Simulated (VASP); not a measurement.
A run of VASP 6.6.1:

INCAR

```
ALGO = Normal ; EDIFF = 1E-6
ENCUT = 880 ; GGA = PS
GGA_COMPAT = False ; ISIF = 2
ISMEAR = -1 ; ISYM = -1
LASPH = True ; LCHARG = False
LREAL = Auto ; LWAVE = False
NBANDS = 198 ; NELM = 120
PREC = Accurate ; SIGMA = 0.05
```

File KPOINTS:

```
explicit points
1
Reciprocal
  0.25000000   0.25000000   0.25000000 1
```

Contents of POSCAR:

```
Li8BrCl7
1.0
   10.2254969906      0.0000000000      0.0000000000
    0.0000000000     10.2254969906      0.0000000000
    0.0000000000      0.0000000000     10.2254969906
Br Cl Li
4 28 32
Direct
    0.2498600000      0.9998910000      0.0003750000
    0.9989990000      0.9998720000      0.2513410000
    0.4998990000      0.0010080000      0.7492530000
    0.7509050000      0.7487250000      0.7502620000
    0.2498990000      0.0000170000      0.5001540000
    0.2499550000      0.4996100000      0.0005190000
    0.2499620000      0.4996500000      0.5001530000
    0.7497860000      0.0014340000      0.0018460000
    0.7498220000      0.0014570000      0.4989080000
    0.7499210000      0.4984960000      0.0017860000
    0.7499640000      0.4984690000      0.4989470000
    0.9986690000      0.2528650000      0.9992440000
    0.9999120000      0.2516200000      0.5013600000
    0.0000260000      0.7465680000      0.0006120000
    0.0012660000      0.7479800000      0.5002130000
    0.5011070000      0.2529100000      0.0017540000
    0.4999150000      0.2516500000      0.4988990000
    0.4999230000      0.7467230000      0.0031810000
    0.4987240000      0.7481220000      0.4976510000
    0.9998600000      0.0015150000      0.7489370000
    0.9999110000      0.4996010000      0.2505790000
    0.0011500000      0.4984880000      0.7501320000
    0.5009930000      0.0000580000      0.2516200000
    0.4999940000      0.4996280000      0.2506000000
    0.4986930000      0.4986270000      0.7501290000
    0.2511600000      0.2528330000      0.2517310000
    0.2486480000      0.2528100000      0.7488610000
    0.2511330000      0.7467100000      0.2517270000
    0.2488360000      0.7467110000      0.7488780000
    0.7486190000      0.2515920000      0.2504900000
    0.7512210000      0.2515230000      0.7501360000
    0.7486240000      0.7480170000      0.2505580000
    0.9922770000      0.9996690000      0.9941060000
    0.9980970000      0.9998740000      0.5060460000
    0.9981990000      0.4996550000      0.9990800000
    0.9996650000      0.4997080000      0.5014770000
    0.5073760000      0.9998420000      0.0064840000
    0.5017210000      0.9997740000      0.4944760000
    0.5015990000      0.4997700000      0.0018200000
    0.5003730000      0.4997820000      0.4989860000
    0.2499460000      0.2572600000      0.0007760000
    0.2499780000      0.2518090000      0.4998430000
    0.2498800000      0.7422360000      0.0024950000
    0.2499960000      0.7478330000      0.4987460000
    0.7499030000      0.2516940000      0.0020800000
    0.7499130000      0.2505370000      0.4984350000
    0.7498720000      0.7476610000      0.0078750000
    0.7500260000      0.7492260000      0.4929790000
    0.2560260000      0.0004120000      0.2578090000
    0.2438130000      0.0022870000      0.7426780000
    0.2513260000      0.4993950000      0.2520320000
    0.2487210000      0.4983440000      0.7484190000
    0.7440280000      0.0021020000      0.2519290000
    0.7557880000      0.0078530000      0.7479730000
    0.7487440000      0.4982880000      0.2507200000
    0.7513200000      0.4927580000      0.7497930000
    0.0004150000      0.2573370000      0.2502760000
    0.0015180000      0.2533780000      0.7502310000
    0.0020270000      0.7421490000      0.2504290000
    0.0072620000      0.7456340000      0.7503850000
    0.4995680000      0.2535990000      0.2504360000
    0.4979750000      0.2573340000      0.7503530000
    0.4983680000      0.7460290000      0.2504850000
    0.4922490000      0.7420520000      0.7505430000
```

Potentials or basis: VASP PAW PBE potentials, release 64 (Br, Cl, Li_sv).

Launch:

```console
$ cat potpaw_PBE.64/Br/POTCAR potpaw_PBE.64/Cl/POTCAR potpaw_PBE.64/Li_sv/POTCAR > POTCAR
$ mpirun -np 1 vasp_std > vasp.out
```

Hardware: 1 thread of Intel Xeon 8259CL, on a shared host.

Task: Estimate the wall time of this run.

Result: It took 14 min on 1 thread of Intel Xeon 8259CL, with other jobs on the host, peak memory 1.9 GiB. Counts: scf iterations 14, k points 1.
